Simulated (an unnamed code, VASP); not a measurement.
**Be2C in VASP and in the unnamed code**

File INCAR:

```
ALGO     = Normal         # electronic algorithm
EDIFF    = 1E-6           # SCF threshold, eV
ENCUT    = 600            # plane-wave cutoff, eV
GGA      = PS             # functional
GGA_COMPAT= False        
ISIF     = 2              # what is computed and relaxed
ISMEAR   = 0              # smearing method
LASPH    = True           # aspherical terms in the spheres
LCHARG   = True           # write CHGCAR
LELF     = True           # ELF
LREAL    = False          # projectors in reciprocal space
LVHAR    = True         
LWAVE    = False          # write WAVECAR
NBANDS   = 11             # bands
NELM     = 120            # most SCF steps
PREC     = Accurate       # precision mode
SIGMA    = 0.02           # smearing width, eV
```

The input KPOINTS:

```
k-points
0
Gamma
  11 11 11
```

File POSCAR:

```
Be2C
1.0
    0.0000000000      2.1650000000      2.1650000000
    2.1650000000      0.0000000000      2.1650000000
    2.1650000000      2.1650000000      0.0000000000
C Be
1 2
Direct
    0.0000000000      0.0000000000      0.0000000000
    0.7500000000      0.7500000000      0.7500000000
    0.2500000000      0.2500000000      0.2500000000
```

File input.yaml:

```yaml
crystal:
  lattice:
    - [0.0, 2.165, 2.165]
    - [2.165, 0.0, 2.165]
    - [2.165, 2.165, 0.0]
  atoms:
    - { symbol: C, position: [0.0, 0.0, 0.0] }
    - { symbol: Be, position: [0.75, 0.75, 0.75] }
    - { symbol: Be, position: [0.25, 0.25, 0.25] }
hamiltonian:
  xc: pbesol
  pseudopotentials: { kind: paw }
kpoints:
  mp_grid: { grid: [11, 11, 11] }
scf:
  occupations: { method: gaussian, width: 0.02 }
output:
  forces: true
  stress: true
  eigenvalues: true
```

Alike in both runs: task single point; functional PBEsol; k mesh 11 × 11 × 11; occupations gaussian, width 0.02 eV; no spin polarisation.

```csv
,VASP,unnamed code
version,VASP 6.6.1,unnamed code
potentials or method,"VASP PAW PBE potentials, release 64 (C, Be)",unnamed-code PAW
plane-wave cutoff (eV),600,420
valence electrons in the cell,8,8
```

```tsv
	VASP	unnamed code	unnamed code less VASP
gap on the k mesh at the Fermi level (eV)	1.16	1.17	+0.013
least direct gap on the mesh (eV)	4.08	4.09	+0.008
pressure (GPa)	-2.1	-2.7	-0.55
```

VASP's potentials were made for PBE, not for PBEsol.

Noted on the unnamed code's run: odd divisions of the mesh miss points on the zone boundary, where band edges often lie, so the gap on the mesh can be too wide.

Time and hardware:

|  | VASP | unnamed code |
| --- | --- | --- |
| wall time | not given | 1.3 s |
| run on | 1 core | 1 thread |
| processor | AMD EPYC 7R13 (Zen 3) | Intel Xeon at 2.3 GHz |
| launch command | `mpirun -np 1 vasp_std > vasp.out` | `dft run input.yaml --threads 1 --pin off --max-ram 3584MiB --backend cpu --events-out ev --progress --plain --runs-dir out` |

Each time is that of a single run on a host shared with other jobs, which can slow it. A time includes anything else that the run computed. The unnamed code was a development build. These times show the scale of the cost.
